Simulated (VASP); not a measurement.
Set up this calculation in VASP 6.6.1, as the native input.

- Task: single point
- Functional: PBE
- Potentials or basis: VASP PAW PBE potentials, release 64 (Nb_sv, C)
- Cutoff: 520 eV
- k mesh: 1 × 1 × 8
- Occupations: gaussian, width 0.05 eV
- Spin: no spin polarisation
- Dipole correction: no
- Further INCAR settings: ALGO = Normal; EDIFF = 1e-06; NBANDS = 63

The structure of NbC lies in POSCAR:

```
NbC
1.0
   13.5000000000      0.0000000000      0.0000000000
    0.0000000000     13.8000000000      0.0000000000
    0.0000000000      0.0000000000      4.4850863839
Nb C
6 6
Direct
    0.5000000000      0.5000000000      0.0000000000
    0.5000000000      0.3374968701      0.5000000000
    0.5000000000      0.6625031299      0.5000000000
    0.3338856895      0.5000000000      0.5000000000
    0.6661143105      0.5000000000      0.5000000000
    0.3338856895      0.3374968701      0.0000000000
    0.3338856895      0.5000000000      0.0000000000
    0.6661143105      0.5000000000      0.0000000000
    0.3338856895      0.3374968701      0.5000000000
    0.5000000000      0.5000000000      0.5000000000
    0.5000000000      0.3374968701      0.0000000000
    0.5000000000      0.6625031299      0.0000000000
```

These files were run (other wordings do the same):

INCAR

```
SYSTEM = NbC
PREC = Accurate ; ENCUT = 520
EDIFF = 1E-6 ; ISMEAR = 0
SIGMA = 0.05 ; LREAL = .False.
LASPH = .True. ; NELM = 120
ALGO = Normal ; ISIF = 2
LWAVE = .False. ; LCHARG = .False.
GGA = PE ; NBANDS = 63
GGA_COMPAT = .False.
```

KPOINTS

```
regular mesh
0
Gamma
  1 1 8
  0 0 0
```

Potentials or basis: VASP PAW PBE potentials, release 64 (Nb_sv, C).

The run is started by

```bash
$ cat potpaw_PBE.64/Nb_sv/POTCAR potpaw_PBE.64/C/POTCAR > POTCAR
$ mpirun -np 1 vasp_std > vasp.out
```

Results of the run:

| Item | Value |
| --- | --- |
| Largest force | 3.820 eV/Å |
| Band gap on the k mesh | zero (band 51 reaches -1.05 eV, above the bottom of band 52 at -1.12 eV) |

It took 10 min on 1 thread of Intel(R) Xeon(R) 6975P-C (Granite Rapids), with other jobs on the host, peak memory 0.78 GiB.
